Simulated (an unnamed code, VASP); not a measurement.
**Na2S in VASP and in the unnamed code**

INCAR

```
PREC = Accurate
ENCUT = 500
EDIFF = 1E-6
ISMEAR = 0
SIGMA = 0.02
LREAL = False
LASPH = True
NELM = 120
ALGO = Normal
ISIF = 2
LWAVE = False
LCHARG = False
GGA = PE
IVDW = 12
NBANDS = 17
GGA_COMPAT = False
```

The input KPOINTS:

```
regular mesh
0
Gamma
  6 6 6
```

POSCAR

```
Na2S
1.0
    0.0000000000      3.2212000000      3.2212000000
    3.2212000000      0.0000000000      3.2212000000
    3.2212000000      3.2212000000      0.0000000000
S Na
1 2
Direct
    0.0000000000      0.0000000000      0.0000000000
    0.2500000000      0.2500000000      0.2500000000
    0.7500000000      0.7500000000      0.7500000000
```

Input for the unnamed code:

```yaml
crystal:
  lattice:
    - [0.0, 3.2212, 3.2212]
    - [3.2212, 0.0, 3.2212]
    - [3.2212, 3.2212, 0.0]
  atoms:
    - { symbol: S, position: [0.0, 0.0, 0.0] }
    - { symbol: Na, position: [0.25, 0.25, 0.25] }
    - { symbol: Na, position: [0.75, 0.75, 0.75] }
basis:
  ecutwfc: 420
kpoints:
  mp_grid: { grid: [6, 6, 6] }
hamiltonian:
  xc: pbe
  dispersion: d3bj
scf:
  occupations: { method: gaussian, width: 0.02 }
output:
  forces: true
  stress: true
  eigenvalues: true
```

Alike in both runs: task single point; functional PBE; dispersion D3(BJ); k mesh 6 × 6 × 6; occupations gaussian, width 0.02 eV; no spin polarisation.

|  | VASP | unnamed code |
| --- | --- | --- |
| version | VASP 6.6.1 | unnamed code |
| potentials or method | VASP PAW PBE potentials, release 64 (S, Na_pv) | scalar-relativistic, plane waves, PAW |
| plane-wave cutoff (eV) | 500 | 420 |
| valence electrons in the cell | 20 | 24 |

```csv
,VASP,unnamed code,unnamed code less VASP
gap on the k mesh at the Fermi level (eV),2.64,2.64,+0.003
least direct gap on the mesh (eV),2.64,2.64,+0.003
pressure (GPa),0.0,0.0,-0.01
```

VASP's potentials hold 20 valence electrons a cell and the unnamed code's 24, so a difference there can come from the potentials and not from the codes.

Time and hardware:

- unnamed code: 2.1 s of wall time on 1 thread of an Arm Neoverse N1, started by `dft run input.yaml --threads 1 --pin off --max-ram 2560MiB --backend cpu --events-out ev --progress --plain --runs-dir out`.

Each time is that of a single run on a shared host, so it is rough. A time includes anything else that the run computed. The unnamed code was a development build.
